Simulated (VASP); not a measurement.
# CoO (Fm-3m) in VASP: notebook

Aim: see how the results for CoO move with the level of theory and the settings. Levels: revPBE, LDA, PBEsol+D4. Tasks: single point.

Everything below comes from runs of VASP 6.6.1. Logs are shortened: lines on timing, memory, paths and dates and some standing lists are left out, and cuts for length are marked.

### 1 The cell of the first run

Symmetry: Fm-3m, No. 225, cubic system. Conventional cell: a = 4.205 Å, b = 4.205 Å, c = 4.205 Å, α = 90.00°, β = 90.00°, γ = 90.00°. Within 2.8 Å of Co (site symmetry m-3m) lie 6 O at 2.10 Å. Within 2.8 Å of O (site symmetry m-3m) lie 6 Co at 2.10 Å.

### 2 Single point, revPBE, collinear spin, ferromagnetic start

INCAR

```
PREC = Accurate
ENCUT = 1340
EDIFF = 1E-6
ISMEAR = -1
SIGMA = 0.05
LREAL = False
LASPH = True
NELM = 200
ALGO = Normal
ISIF = 2
LWAVE = False
LCHARG = True
ISPIN = 2
MAGMOM = 2 0
LORBIT = 11
LMAXMIX = 4
GGA = RE
LELF = True
LVHAR = True
NBANDS = 22
GGA_COMPAT = False
```

KPOINTS

```
Automatic mesh
0
Gamma
  11 11 11
```

POSCAR

```
CoO
1.0
    0.0000000000      2.1026924146      2.1026924146
    2.1026924146      0.0000000000      2.1026924146
    2.1026924146      2.1026924146      0.0000000000
Co O
1 1
Direct
    0.0000000000      0.0000000000      0.0000000000
    0.5000000000      0.5000000000      0.5000000000
```

Potentials or basis: VASP PAW PBE potentials, release 64 (Co_sv, O_h).

The run is started by

```console
$ cat potpaw_PBE.64/Co_sv/POTCAR potpaw_PBE.64/O_h/POTCAR > POTCAR
$ mpirun -np 1 vasp_std > vasp.out
```

OUTCAR:

```text
PREC = Accurate
   ENCUT = 1340
   EDIFF = 1E-6
   ISMEAR = -1
   LREAL = False
   LASPH = True
   NELM = 200
   ISIF = 2
   ISPIN = 2
   LORBIT = 11
   GGA = RE

 ion  position               nearest neighbor table
   1  0.000  0.000  0.000-
   2  0.500  0.500  0.500-

  LATTYP: Found a face centered cubic cell.
 ALAT       =     4.2053848292

  Lattice vectors:

 A1 = (   0.0000000000,   2.1026924146,   2.1026924146)
 A2 = (   2.1026924146,   0.0000000000,   2.1026924146)
 A3 = (   2.1026924146,   2.1026924146,   0.0000000000)

Analysis of symmetry for initial positions (statically):
=====================================================================
 Subroutine PRICEL returns:
 Original cell was already a primitive cell.

 Routine SETGRP: Setting up the symmetry group for a
 face centered cubic supercell.

 Subroutine GETGRP returns: Found 48 space group operations
 (whereof 48 operations were pure point group operations)
 out of a pool of 48 trial point group operations.

The static configuration has the point symmetry O_h .

Analysis of symmetry for dynamics (positions and initial velocities):
=====================================================================
 Subroutine PRICEL returns:
 Original cell was already a primitive cell.

 Routine SETGRP: Setting up the symmetry group for a
 face centered cubic supercell.

 Subroutine GETGRP returns: Found 48 space group operations
 (whereof 48 operations were pure point group operations)
 out of a pool of 48 trial point group operations.

The dynamic configuration has the point symmetry O_h .

Analysis of structural, dynamic, and magnetic symmetry:
=====================================================================
 Subroutine PRICEL returns:
 Original cell was already a primitive cell.

 Routine SETGRP: Setting up the symmetry group for a
 face centered cubic supercell.

 Subroutine GETGRP returns: Found 48 space group operations
 (whereof 48 operations were pure point group operations)
 out of a pool of 48 trial point group operations.

The overall configuration has the point symmetry O_h .

 Subroutine INISYM returns: Found 48 space group operations
 (whereof 48 operations are pure point group operations),
 and found     1 'primitive' translations

----------------------------------------------------------------------------------------

                                     Primitive cell

  volume of cell :      18.5933

  direct lattice vectors                    reciprocal lattice vectors
     0.000000000  2.102692415  2.102692415    -0.237790367  0.237790367  0.237790367
     2.102692415  0.000000000  2.102692415     0.237790367 -0.237790367  0.237790367
     2.102692415  2.102692415  0.000000000     0.237790367  0.237790367 -0.237790367

  length of vectors
     2.973656130  2.973656130  2.973656130     0.411864996  0.411864996  0.411864996

  position of ions in fractional coordinates (direct lattice)
     0.000000000  0.000000000  0.000000000
     0.500000000  0.500000000  0.500000000

  ion indices of the primitive-cell ions
   primitive index   ion index
                 1           1
                 2           2

----------------------------------------------------------------------------------------

 KPOINTS: Automatic mesh

Automatic generation of k-mesh.
 Grid dimensions read from file:
 generate k-points for:   11   11   11

 Generating k-lattice:

  Cartesian coordinates                     Fractional coordinates (reciprocal lattice)
    -0.021617306  0.021617306  0.021617306     0.090909091  0.000000000  0.000000000
     0.021617306 -0.021617306  0.021617306     0.000000000  0.090909091  0.000000000
     0.021617306  0.021617306 -0.021617306     0.000000000  0.000000000  0.090909091

  Length of vectors
     0.037442272  0.037442272  0.037442272

  Shift w.r.t. Gamma in fractional coordinates (k-lattice)
     0.000000000  0.000000000  0.000000000

 Subroutine IBZKPT returns following result:
 ===========================================

 Found     56 irreducible k-points:

 Following reciprocal coordinates:
            Coordinates               Weight
  0.000000  0.000000  0.000000      1.000000
  0.090909  0.000000  0.000000      8.000000
  0.181818  0.000000  0.000000      8.000000
  0.272727  0.000000  0.000000      8.000000
  0.363636  0.000000  0.000000      8.000000
  0.454545  0.000000  0.000000      8.000000
[... 16 lines left out ...]
 -0.272727  0.181818  0.000000     24.000000
 -0.181818  0.181818  0.000000     12.000000
 [... further k-points ...]
   k-points           NKPTS =     56   k-points in BZ     NKDIM =     56   number of bands    NBANDS=     22
   number of dos      NEDOS =    301   number of ions     NIONS =      2
   total plane-waves  NPLWV =  46656
   dimension x,y,z NGX =    36 NGY =   36 NGZ =   36
   dimension x,y,z NGXF=    72 NGYF=   72 NGZF=   72
   ions per type =               1   1
   NGX,Y,Z   is equivalent  to a cutoff of  20.13, 20.13, 20.13 a.u.
   NGXF,Y,Z  is equivalent  to a cutoff of  40.25, 40.25, 40.25 a.u.
 SYSTEM =  unknown system
   PREC   = accura    normal or accurate (medium, high low for compatibility)
   ISTART =      0    job   : 0-new  1-cont  2-samecut
   ICHARG =      2    charge: 1-file 2-atom 10-const
   ISPIN  =      2    spin polarized calculation?
   LNONCOLLINEAR =      F non collinear calculations
   LSORBIT =      F    spin-orbit coupling
   LASPH  =      T    aspherical Exc in radial PAW
   ENCUT  = 1340.0 eV  98.49 Ry    9.92 a.u.   8.88  8.88  8.88*2*pi/ulx,y,z
   NELM   =    200;   NELMIN=  2; NELMDL= -5     # of ELM steps
   EDIFF  = 0.1E-05   stopping-criterion for ELM
   LREAL  =      F    real-space projection
   EDIFFG = 0.1E-04   stopping-criterion for IOM
   NSW    =      0    number of steps for IOM
   IBRION =     -1    ionic relax: 0-MD 1-quasi-New 2-CG
   NFREE  =      0    steps in history (QN), initial steepest desc. (CG)
   ISIF   =      2    stress and relaxation
   ISYM   =      2    0-nonsym 1-usesym 2-fastsym
   POTIM  = 0.5000    time-step for ionic-motion
   TEBEG  =    0.0;   TEEND  =   0.0 temperature during run
   PSTRESS=    0.0 pullay stress
   NELECT =      23.0000    total number of electrons
   NUPDOWN=      -1.0000    fix difference up-down
   EMIN   =  10.00;   EMAX   =-10.00  energy-range for DOS
   EFERMI =   0.00;   METHOD = LEGACY
   ISMEAR =    -1;   SIGMA  =   0.05  broadening in eV -4-tet -1-fermi 0-gaus
   EFERMI_NEDOS =   21; number of points for ismear=-14 and -15
   IALGO  =     38    algorithm
   IMIX   =      4    mixing-type and parameters
     AMIX     =   0.40;   BMIX     =  1.00
     AMIX_MAG =   1.60;   BMIX_MAG =  1.00
  volume/ion in A,a.u.               =       9.30        62.74
  Fermi-wavevector in a.u.,A,eV,Ry     =   1.757377  3.320962 42.019896  3.088375
  Thomas-Fermi vector in A             =   2.826744
   LORBIT       =     11    0 simple, 1 ext, 2 COOP (PROOUT), +10 PAW based schemes
   GGA     = RE    functional components
   LHFCALC =     F    Hartree Fock is set to
   AEXX    =    0.0000 exact exchange contribution
   IVDW    =     0    specifies the selected vdW correction
   LEPSILON=     F    determine dielectric tensor
   LRPA    =     F    only Hartree local field effects (RPA)
 spin polarized calculation
  energy-cutoff  :     1340.00
  volume of cell :       18.59
 maximum number of plane-waves:      2093
   NGX = 17   NGY = 17   NGZ = 17

 number of electron      22.9999999 magnetization       2.8514338

 Free energy of the ion-electron system (eV)
  ---------------------------------------------------
  ext. energy  EPLUGINS =         0.00000000
  ---------------------------------------------------
  free energy    TOTEN  =       -12.39959029 eV

  energy without entropy =      -12.36629256  energy(sigma->0) =      -12.38294142

 E-fermi :  10.0418     XC(G=0): -12.7874

 val. band max:       10.0392621019   @ k =  -0.1818   0.2727   0.0909
 cond. band min:      10.0424857064   @ k =  -0.2727   0.1818   0.0000
 fundamental gap:      0.0032236045
 Fermi energy:        10.0417590361

 spin component 1

 k-point     1 :       0.0000    0.0000    0.0000
  band No.  band energies     occupation
      1     -86.9523      1.00000
      2     -50.1579      1.00000
      3     -50.1579      1.00000
      4     -50.1579      1.00000
      5     -10.6189      1.00000
      6       6.7052      1.00000
[... 14 lines left out ...]
     21      32.1308      0.00000
     22      35.2669      0.00000
[... 552 lines left out ...]
  band No.  band energies     occupation
      1     -86.9495      1.00000
      2     -50.1819      1.00000
      3     -50.1682      1.00000
      4     -50.1608      1.00000
      5      -9.8285      1.00000
      6       3.1051      1.00000
[... 14 lines left out ...]
     21      38.3565      0.00000
     22      40.0986      0.00000

 [... further k-points ...]

 spin component 2

 k-point     1 :       0.0000    0.0000    0.0000
  band No.  band energies     occupation
      1     -83.9350      1.00000
      2     -47.1999      1.00000
      3     -47.1998      1.00000
      4     -47.1997      1.00000
      5     -10.1492      1.00000
      6       7.2351      1.00000
[... 14 lines left out ...]
     21      33.1482      0.00000
     22      36.1446      0.00000
[... 552 lines left out ...]
  band No.  band energies     occupation
      1     -83.9317      1.00000
      2     -47.2281      1.00000
      3     -47.2118      1.00000
      4     -47.2031      1.00000
      5      -9.3334      1.00000
      6       3.8210      1.00000
[... 14 lines left out ...]
     21      38.9609      0.00000
     22      40.6656      0.00000

 [... further k-points ...]

------------------------ aborting loop because EDIFF is reached ----------------------------------------

  FORCE on cell =-STRESS in cart. coord.  units (eV):
  Direction    XX          YY          ZZ          XY          YZ          ZX
  --------------------------------------------------------------------------------------
  -------------------------------------------------------------------------------------
  Total        1.0892371      1.0892371      1.0892371      0.0000000     -0.0000000      0.0000000
  in kB       93.8589665     93.8589665     93.8589665      0.0000000     -0.0000000      0.0000000
  external PRESSURE =      93.8589665 kB  Pullay stress =       0.0000000 kB

 VOLUME and BASIS-vectors are now :
 -----------------------------------------------------------------------------
  energy-cutoff  :     1340.00
  volume of cell :       18.59
      direct lattice vectors                 reciprocal lattice vectors
     0.000000000  2.102692415  2.102692415    -0.237790367  0.237790367  0.237790367
     2.102692415  0.000000000  2.102692415     0.237790367 -0.237790367  0.237790367
     2.102692415  2.102692415  0.000000000     0.237790367  0.237790367 -0.237790367

 POSITION                                       TOTAL-FORCE (eV/Angst)
 -----------------------------------------------------------------------------------
      0.00000      0.00000      0.00000         0.000000     -0.000000      0.000000
      2.10269      2.10269      2.10269        -0.000000      0.000000     -0.000000
 -----------------------------------------------------------------------------------
    total drift:                                0.000000      0.000000      0.000000

  FREE ENERGIE OF THE ION-ELECTRON SYSTEM (eV)
  ---------------------------------------------------
  free  energy   TOTEN  =       -12.3995902879 eV

  energy  without entropy=      -12.3662925566  energy(sigma->0) =      -12.38294142

 total charge

# of ion       s       p       d       tot
------------------------------------------
    1        2.144   6.071   6.683  14.898
    2        1.041   2.315   0.000   3.356
--------------------------------------------------
tot          3.185   8.385   6.683  18.254

 magnetization (x)

# of ion       s       p       d       tot
------------------------------------------
    1        0.014   0.010   2.454   2.478
    2        0.028   0.190   0.000   0.218
--------------------------------------------------
tot          0.042   0.200   2.454   2.696
```

Wall time 3.5 min (1 thread of Intel Xeon Platinum 8259CL at 2.50GHz (Skylake/Cascade Lake), shared host); peak memory 0.33 GiB.

What came out:

```
Free energy                                           : -12.3996 eV
Pressure                                              : 9.4 GPa
Net moment                                            : 2.85 μB per cell
Site moments                                          : Co +2.48; O +0.22 μB
Valence electrons inside the program's atomic spheres : Co 14.90; O 3.36
```

Caveat: the cell stands under pressure; the PAW data sets were made with another functional, which shifts forces and pressure a little; a cell with one magnetic atom can't hold antiferromagnetic order, which such compounds often take; semilocal functionals often make such compounds metallic where correlation or magnetic order opens a gap, which also shifts bond lengths.

### 3 Single point, LDA, collinear spin, ferromagnetic start

This run uses another cell than the first one, of 8.48 Å³/atom.

INCAR

```
PREC = Accurate
ENCUT = 1340
EDIFF = 1E-6
ISMEAR = -1
SIGMA = 0.05
LREAL = F
LASPH = T
NELM = 200
ALGO = Normal
ISIF = 2
LWAVE = F
LCHARG = F
ISPIN = 2
MAGMOM = 2 0
LORBIT = 11
LMAXMIX = 4
NBANDS = 22
GGA_COMPAT = F
```

KPOINTS

```
regular mesh
0
Gamma
  11 11 11
```

POSCAR

```
CoO
1.0
    0.0000000000      2.0389512353      2.0389512353
    2.0389512353      0.0000000000      2.0389512353
    2.0389512353      2.0389512353      0.0000000000
Co O
1 1
Direct
    0.0000000000      0.0000000000      0.0000000000
    0.5000000000      0.5000000000      0.5000000000
```

Potentials or basis: VASP PAW LDA potentials, release 64 (Co_sv, O_h).

The run is started by

```console
$ cat potpaw_LDA.64/Co_sv/POTCAR potpaw_LDA.64/O_h/POTCAR > POTCAR
$ mpirun -np 1 vasp_std > vasp.out
```

Run time: 3.8 min. Hardware: 1 thread of AMD EPYC 7R43 (Zen 3), shared host; peak memory 0.23 GiB.

Results (log left out):

* Free energy: -14.8981 eV
* Pressure: -2.0 GPa
* Net moment: 2.07 μB per cell
* Site moments: Co +1.82; O +0.14 μB
* Valence electrons inside the program's atomic spheres: Co 15.02; O 3.33

Levels at points of the mesh, in eV from the Fermi level:
Spin up:
| k point | band 9 | band 10 | band 11 | band 12 | band 13 | band 14 | band 15 | band 16 | band 17 | band 18 |
| --- | --- | --- | --- | --- | --- | --- | --- | --- | --- | --- |
| (0.00, 0.00, 0.00) | -2.88 | -2.88 | -2.88 | -2.75 | -2.75 | 1.74 | 16.99 | 19.03 | 19.03 | 19.03 |
Spin down:
| k point | band 7 | band 8 | band 9 | band 10 | band 11 | band 12 | band 13 | band 14 |
| --- | --- | --- | --- | --- | --- | --- | --- | --- |
| (0.00, 0.00, 0.00) | -3.62 | -3.62 | -1.47 | -1.47 | -1.47 | -0.78 | -0.78 | 2.11 |

Caveat: a cell with one magnetic atom can't hold antiferromagnetic order, which such compounds often take; semilocal functionals often make such compounds metallic where correlation or magnetic order opens a gap, which also shifts bond lengths.

(Continued in part 2 of 2.)
